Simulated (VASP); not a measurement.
# Ti2Si3 (P4mm) in VASP: single point with LDA

Aim: the single point of Ti2Si3 with LDA.

All numbers are computed with VASP 6.6.1; they aren't measurements. Logs are shortened: lines on timing, memory, paths and dates and some standing lists are left out, and cuts for length are marked.

### Step 1. The cell of the first run

It takes space group P4mm (No. 99, tetragonal). The conventional cell has a = 4.116 Å, b = 4.116 Å, c = 5.355 Å, α = 90.00°, β = 90.00°, γ = 90.00°. Within 3.3 Å of Ti (site symmetry 2mm) lie 4 Si at 2.53 to 2.79 Å and 4 Ti at 2.91 Å. Si (site symmetry 4mm) has 4 Si at 2.45 Å and 4 Ti at 2.53 Å within 3.2 Å. Within 3.2 Å of Si (site symmetry 2mm) lie 6 Si at 2.45 to 2.91 Å and 2 Ti at 2.57 to 2.79 Å.

### Step 2. Single point, LDA

File INCAR:

```
SYSTEM = Ti2Si3
PREC = Accurate ; ENCUT = 500
EDIFF = 1E-6 ; ISMEAR = 0
SIGMA = 0.1 ; LREAL = .False.
LASPH = .True. ; NELM = 120
ALGO = Normal ; ISIF = 2
LWAVE = .False. ; LCHARG = .True.
LELF = .True. ; LVHAR = .True.
NBANDS = 26 ; GGA_COMPAT = .False.
```

File KPOINTS:

```
Automatic mesh
0
Gamma
  10 10 8
  0 0 0
```

File POSCAR:

```
Ti2Si3
1.0
    4.1158045817      0.0000000000      0.0000000000
    0.0000000000      4.1158045817      0.0000000000
    0.0000000000      0.0000000000      5.3547045146
Ti Si
2 3
Direct
    0.0000000000      0.5000000000      0.1644652067
    0.5000000000      0.0000000000      0.1644652067
    0.0000000000      0.0000000000      0.4384228386
    0.0000000000      0.5000000000      0.6849894740
    0.5000000000      0.0000000000      0.6849894740
```

Potentials or basis: VASP PAW LDA potentials, release 64 (Ti_sv, Si).

Run with:

```console
$ cat potpaw_LDA.64/Ti_sv/POTCAR potpaw_LDA.64/Si/POTCAR > POTCAR
$ mpirun -np 1 vasp_std > vasp.out
```

OUTCAR:

```text
SYSTEM = Ti2Si3
   PREC = Accurate
   ENCUT = 500
   EDIFF = 1E-6
   ISMEAR = 0
   LREAL = .False.
   LASPH = .True.
   NELM = 120
   ISIF = 2

 ion  position               nearest neighbor table
   1  0.000  0.500  0.164-   3 2.53   3 2.53   4 2.57   4 2.79   2 2.91   2 2.91   2 2.91   2 2.91

   2  0.500  0.000  0.164-   3 2.53   3 2.53   5 2.57   5 2.79   1 2.91   1 2.91   1 2.91   1 2.91

   3  0.000  0.000  0.438-   4 2.45   5 2.45   4 2.45   5 2.45   1 2.53   1 2.53   2 2.53   2 2.53

   4  0.000  0.500  0.685-   3 2.45   3 2.45   1 2.57   1 2.79   5 2.91   5 2.91   5 2.91   5 2.91

   5  0.500  0.000  0.685-   3 2.45   3 2.45   2 2.57   2 2.79   4 2.91   4 2.91   4 2.91   4 2.91

  LATTYP: Found a simple tetragonal cell.
 ALAT       =     4.1158045817
 C/A-ratio  =     1.3010103877

  Lattice vectors:

 A1 = (   4.1158045817,   0.0000000000,   0.0000000000)
 A2 = (   0.0000000000,   4.1158045817,   0.0000000000)
 A3 = (   0.0000000000,   0.0000000000,   5.3547045146)

Analysis of symmetry for initial positions (statically):
=====================================================================
 Subroutine PRICEL returns:
 Original cell was already a primitive cell.

 Routine SETGRP: Setting up the symmetry group for a
 simple tetragonal supercell.

 Subroutine GETGRP returns: Found  8 space group operations
 (whereof  8 operations were pure point group operations)
 out of a pool of 16 trial point group operations.

The static configuration has the point symmetry C_4v.

Analysis of symmetry for dynamics (positions and initial velocities):
=====================================================================
 Subroutine PRICEL returns:
 Original cell was already a primitive cell.

 Routine SETGRP: Setting up the symmetry group for a
 simple tetragonal supercell.

 Subroutine GETGRP returns: Found  8 space group operations
 (whereof  8 operations were pure point group operations)
 out of a pool of 16 trial point group operations.

The dynamic configuration has the point symmetry C_4v.

 Subroutine INISYM returns: Found  8 space group operations
 (whereof  8 operations are pure point group operations),
 and found     1 'primitive' translations

----------------------------------------------------------------------------------------

                                     Primitive cell

  volume of cell :      90.7079

  direct lattice vectors                    reciprocal lattice vectors
     4.115804582  0.000000000  0.000000000     0.242965860  0.000000000  0.000000000
     0.000000000  4.115804582  0.000000000     0.000000000  0.242965860  0.000000000
     0.000000000  0.000000000  5.354704515     0.000000000  0.000000000  0.186751668

  length of vectors
     4.115804582  4.115804582  5.354704515     0.242965860  0.242965860  0.186751668

  position of ions in fractional coordinates (direct lattice)
     0.000000000  0.500000000  0.164465207
     0.500000000  0.000000000  0.164465207
     0.000000000  0.000000000  0.438422839
     0.000000000  0.500000000  0.684989474
     0.500000000  0.000000000  0.684989474

  ion indices of the primitive-cell ions
   primitive index   ion index
                 1           1
                 2           2
                 3           3
                 4           4
                 5           5

----------------------------------------------------------------------------------------

 KPOINTS: Automatic mesh

Automatic generation of k-mesh.
 Grid dimensions read from file:
 generate k-points for:   10   10    8

 Generating k-lattice:

  Cartesian coordinates                     Fractional coordinates (reciprocal lattice)
     0.024296586  0.000000000  0.000000000     0.100000000  0.000000000  0.000000000
     0.000000000  0.024296586  0.000000000     0.000000000  0.100000000  0.000000000
     0.000000000  0.000000000  0.023343959     0.000000000  0.000000000  0.125000000

  Length of vectors
     0.024296586  0.024296586  0.023343959

  Shift w.r.t. Gamma in fractional coordinates (k-lattice)
     0.000000000  0.000000000  0.000000000

 Subroutine IBZKPT returns following result:
 ===========================================

 Found    105 irreducible k-points:

 Following reciprocal coordinates:
            Coordinates               Weight
  0.000000  0.000000  0.000000      1.000000
  0.100000  0.000000  0.000000      4.000000
  0.200000  0.000000  0.000000      4.000000
  0.300000  0.000000  0.000000      4.000000
  0.400000  0.000000  0.000000      4.000000
  0.500000  0.000000  0.000000      2.000000
[... 16 lines left out ...]
  0.100000  0.000000  0.125000      8.000000
  0.200000  0.000000  0.125000      8.000000
 [... further k-points ...]
   k-points           NKPTS =    105   k-points in BZ     NKDIM =    105   number of bands    NBANDS=     26
   number of dos      NEDOS =    301   number of ions     NIONS =      5
   total plane-waves  NPLWV =  36000
   dimension x,y,z NGX =    30 NGY =   30 NGZ =   40
   dimension x,y,z NGXF=    60 NGYF=   60 NGZF=   80
   ions per type =               2   3
   NGX,Y,Z   is equivalent  to a cutoff of  12.12, 12.12, 12.42 a.u.
   NGXF,Y,Z  is equivalent  to a cutoff of  24.24, 24.24, 24.84 a.u.
 SYSTEM =  Ti2Si3
   PREC   = accura    normal or accurate (medium, high low for compatibility)
   ISTART =      0    job   : 0-new  1-cont  2-samecut
   ICHARG =      2    charge: 1-file 2-atom 10-const
   ISPIN  =      1    spin polarized calculation?
   LNONCOLLINEAR =      F non collinear calculations
   LSORBIT =      F    spin-orbit coupling
   LASPH  =      T    aspherical Exc in radial PAW
   ENCUT  =  500.0 eV  36.75 Ry    6.06 a.u.   7.50  7.50  9.76*2*pi/ulx,y,z
   NELM   =    120;   NELMIN=  2; NELMDL= -5     # of ELM steps
   EDIFF  = 0.1E-05   stopping-criterion for ELM
   LREAL  =      F    real-space projection
   EDIFFG = 0.1E-04   stopping-criterion for IOM
   NSW    =      0    number of steps for IOM
   IBRION =     -1    ionic relax: 0-MD 1-quasi-New 2-CG
   NFREE  =      0    steps in history (QN), initial steepest desc. (CG)
   ISIF   =      2    stress and relaxation
   ISYM   =      2    0-nonsym 1-usesym 2-fastsym
   POTIM  = 0.5000    time-step for ionic-motion
   TEBEG  =    0.0;   TEEND  =   0.0 temperature during run
   PSTRESS=    0.0 pullay stress
   NELECT =      36.0000    total number of electrons
   NUPDOWN=      -1.0000    fix difference up-down
   EMIN   =  10.00;   EMAX   =-10.00  energy-range for DOS
   EFERMI =   0.00;   METHOD = LEGACY
   ISMEAR =     0;   SIGMA  =   0.10  broadening in eV -4-tet -1-fermi 0-gaus
   EFERMI_NEDOS =   21; number of points for ismear=-14 and -15
   IALGO  =     38    algorithm
   IMIX   =      4    mixing-type and parameters
     AMIX     =   0.40;   BMIX     =  1.00
     AMIX_MAG =   1.60;   BMIX_MAG =  1.00
  volume/ion in A,a.u.               =      18.14       122.43
  Fermi-wavevector in a.u.,A,eV,Ry     =   1.203079  2.273489 19.693046  1.447398
  Thomas-Fermi vector in A             =   2.338842
   LORBIT       =      0    0 simple, 1 ext, 2 COOP (PROOUT), +10 PAW based schemes
   GGA     = CA    functional components
   LHFCALC =     F    Hartree Fock is set to
   AEXX    =    0.0000 exact exchange contribution
   IVDW    =     0    specifies the selected vdW correction
   LEPSILON=     F    determine dielectric tensor
   LRPA    =     F    only Hartree local field effects (RPA)
 non-spin polarized calculation
 Gauss-broadening in eV      SIGMA  =   0.10
  energy-cutoff  :      500.00
  volume of cell :       90.71
 maximum number of plane-waves:      2339
   NGX = 15   NGY = 15   NGZ = 19

 number of electron      36.0000010 magnetization

 Free energy of the ion-electron system (eV)
  ---------------------------------------------------
  ext. energy  EPLUGINS =         0.00000000
  ---------------------------------------------------
  free energy    TOTEN  =       -33.33450675 eV

  energy without entropy =      -33.30312469  energy(sigma->0) =      -33.31881572

 E-fermi :   7.2297     XC(G=0): -10.6714

 val. band max:        7.2288814260   @ k =   0.3000   0.3000   0.1250
 cond. band min:       7.2315837701   @ k =   0.2000   0.0000   0.2500
 fundamental gap:      0.0027023441
 Fermi energy:         7.2297061429

 k-point     1 :       0.0000    0.0000    0.0000
  band No.  band energies     occupation
      1     -48.8696      2.00000
      2     -48.7843      2.00000
      3     -25.6311      2.00000
      4     -25.6311      2.00000
      5     -25.5908      2.00000
      6     -25.5041      2.00000
[... 18 lines left out ...]
     25      10.1078      0.00000
     26      11.1364      0.00000

 k-point     2 :       0.1000    0.0000    0.0000
  band No.  band energies     occupation
      1     -48.8675      2.00000
      2     -48.7864      2.00000
      3     -25.6245      2.00000
      4     -25.6235      2.00000
      5     -25.5885      2.00000
      6     -25.5061      2.00000
[... 18 lines left out ...]
     25      10.0747      0.00000
     26      10.5063      0.00000

 k-point     3 :       0.2000    0.0000    0.0000
  band No.  band energies     occupation
      1     -48.8614      2.00000
      2     -48.7924      2.00000
      3     -25.6053      2.00000
      4     -25.6014      2.00000
      5     -25.5820      2.00000
      6     -25.5120      2.00000
[... 18 lines left out ...]
     25       9.5703      0.00000
     26       9.9157      0.00000

 k-point     4 :       0.3000    0.0000    0.0000
  band No.  band energies     occupation
      1     -48.8519      2.00000
      2     -48.8017      2.00000
      3     -25.5765      2.00000
      4     -25.5703      2.00000
      5     -25.5671      2.00000
      6     -25.5211      2.00000
[... 18 lines left out ...]
     25       9.2941      0.00000
     26       9.3582      0.00000
[... 496 lines left out ...]
      1     -48.8696      2.00000
      2     -48.7843      2.00000
      3     -25.6311      2.00000
      4     -25.6311      2.00000
      5     -25.5910      2.00000
      6     -25.5042      2.00000
[... 18 lines left out ...]
     25      10.7014      0.00000
     26      11.0169      0.00000

 k-point    23 :       0.1000    0.0000    0.1250
  band No.  band energies     occupation
      1     -48.8675      2.00000
      2     -48.7864      2.00000
      3     -25.6245      2.00000
      4     -25.6235      2.00000
      5     -25.5887      2.00000
      6     -25.5062      2.00000
[... 18 lines left out ...]
     25      10.4351      0.00000
     26      10.5458      0.00000

 k-point    24 :       0.2000    0.0000    0.1250
  band No.  band energies     occupation
      1     -48.8614      2.00000
      2     -48.7924      2.00000
      3     -25.6053      2.00000
      4     -25.6013      2.00000
      5     -25.5822      2.00000
      6     -25.5121      2.00000
[... 18 lines left out ...]
     25       9.6997      0.00000
     26       9.9167      0.00000

 [... further k-points ...]

------------------------ aborting loop because EDIFF is reached ----------------------------------------

  FORCE on cell =-STRESS in cart. coord.  units (eV):
  Direction    XX          YY          ZZ          XY          YZ          ZX
  --------------------------------------------------------------------------------------
  -------------------------------------------------------------------------------------
  Total       -2.8171997     -2.8171997     -3.0573103      0.0000000     -0.0000000      0.0000000
  in kB      -49.7603264    -49.7603264    -54.0014104      0.0000000     -0.0000000      0.0000000
  external PRESSURE =     -51.1740211 kB  Pullay stress =       0.0000000 kB

 VOLUME and BASIS-vectors are now :
 -----------------------------------------------------------------------------
  energy-cutoff  :      500.00
  volume of cell :       90.71
      direct lattice vectors                 reciprocal lattice vectors
     4.115804582  0.000000000  0.000000000     0.242965860  0.000000000  0.000000000
     0.000000000  4.115804582  0.000000000     0.000000000  0.242965860  0.000000000
     0.000000000  0.000000000  5.354704515     0.000000000  0.000000000  0.186751668

 POSITION                                       TOTAL-FORCE (eV/Angst)
 -----------------------------------------------------------------------------------
      0.00000      2.05790      0.88066         0.000000      0.000000      0.080352
      2.05790      0.00000      0.88066         0.000000     -0.000000      0.080352
      0.00000      0.00000      2.34762        -0.000000     -0.000000     -0.183673
      0.00000      2.05790      3.66792         0.000000     -0.000000      0.011484
      2.05790      0.00000      3.66792         0.000000     -0.000000      0.011484
 -----------------------------------------------------------------------------------
    total drift:                                0.000000      0.000000      0.000151

  FREE ENERGIE OF THE ION-ELECTRON SYSTEM (eV)
  ---------------------------------------------------
  free  energy   TOTEN  =       -33.3345067511 eV

  energy  without entropy=      -33.3031246949  energy(sigma->0) =      -33.31881572
```

Wall time 2.9 min (1 thread of Intel Xeon 8481C, shared host); peak memory 0.3 GiB.

What came out:

```yaml
Free_energy: -33.3345 eV
Pressure: -5.1 GPa
Largest_force: 0.184 eV/Å
Band_gap_on_the_k_mesh: zero (bands 18 and 19 overlap by 0.72 eV)
```

Forces in eV/Å, atoms in the order of the input:
```
Ti   0.000  0.000  0.080
Ti   0.000  0.000  0.080
Si   0.000  0.000 -0.184
Si   0.000  0.000  0.011
Si   0.000  0.000  0.011
```

Levels at points of the mesh, in eV from the Fermi level:
| k point | band 16 | band 17 | band 18 | band 19 | band 20 | band 21 |
| --- | --- | --- | --- | --- | --- | --- |
| (0.00, 0.00, 0.00) | -0.95 | -0.95 | -0.83 | 0.03 | 1.20 | 1.30 |
| (0.50, 0.00, 0.00) | -0.95 | -0.57 | 0.05 | 0.54 | 0.80 | 0.83 |
| (0.50, 0.50, 0.00) | -1.18 | -0.85 | -0.85 | -0.52 | 1.33 | 1.33 |
| (0.00, 0.00, 0.50) | -1.24 | -0.80 | -0.15 | 0.58 | 0.58 | 1.17 |
| (0.50, 0.00, 0.50) | -0.79 | -0.42 | 0.07 | 0.15 | 0.48 | 0.49 |
| (0.50, 0.50, 0.50) | -0.67 | -0.67 | -0.20 | 0.05 | 0.83 | 1.35 |

Caveat: the cell stands under tension.
